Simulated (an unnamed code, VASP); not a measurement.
**Ti4N3O in VASP and in the unnamed code**

```xyz
8
Lattice="4.2545 0.0000 0.0000 0.0000 4.2545 0.0000 0.0000 0.0000 4.2545" Properties=species:S:1:pos:R:3 pbc="T T T"
Ti    0.0000    0.0000    0.0000
Ti    2.1272    0.0000    2.1272
Ti    0.0000    2.1272    2.1272
Ti    2.1272    2.1272    0.0000
N     0.0000    2.1272    0.0000
N     2.1272    0.0000    0.0000
N     0.0000    0.0000    2.1272
O     2.1272    2.1272    2.1272
```

Alike in both runs: functional PBE; k mesh 10 × 10 × 10; occupations gaussian, width 0.1 eV; no spin polarisation.

The unnamed code relaxed the structure, and its values are those at the end. VASP's run is a single point on that final structure, the one shown.

```csv
,VASP,unnamed code
version,VASP 6.6.1,unnamed code
potentials or method,"VASP PAW PBE potentials, release 64 (Ti_sv, N, O), cutoff 520 eV","scalar-relativistic, plane waves, PAW"
valence electrons in the cell,69,69
```

The unnamed code gave:

| Quantity | Value |
| --- | --- |
| gap on the k mesh at the Fermi level (eV) | none |
| pressure (GPa) | 0.0 |

Task: Which values does VASP return?

Result: gap on the k mesh at the Fermi level (eV): none; pressure (GPa): 0.5.

A gap of «none» marks a metal or a gap that the smearing closes.

How long it took:

|  | VASP | unnamed code |
| --- | --- | --- |
| wall time | not given | 71 s |
| run on | 1 core | 1 thread |
| processor | Intel Xeon 8259CL | Intel Xeon at 2.7 GHz |
| launch command | `mpirun -np 1 vasp_std > vasp.out` | `dft run input.yaml --threads 1 --pin off --max-ram 2560MiB --backend cpu --events-out ev --progress --plain --runs-dir out` |

Each time is that of a single run on a host shared with other jobs, which can slow it. The unnamed code's time covers its whole relaxation, of 4 steps. The unnamed code was a development build.
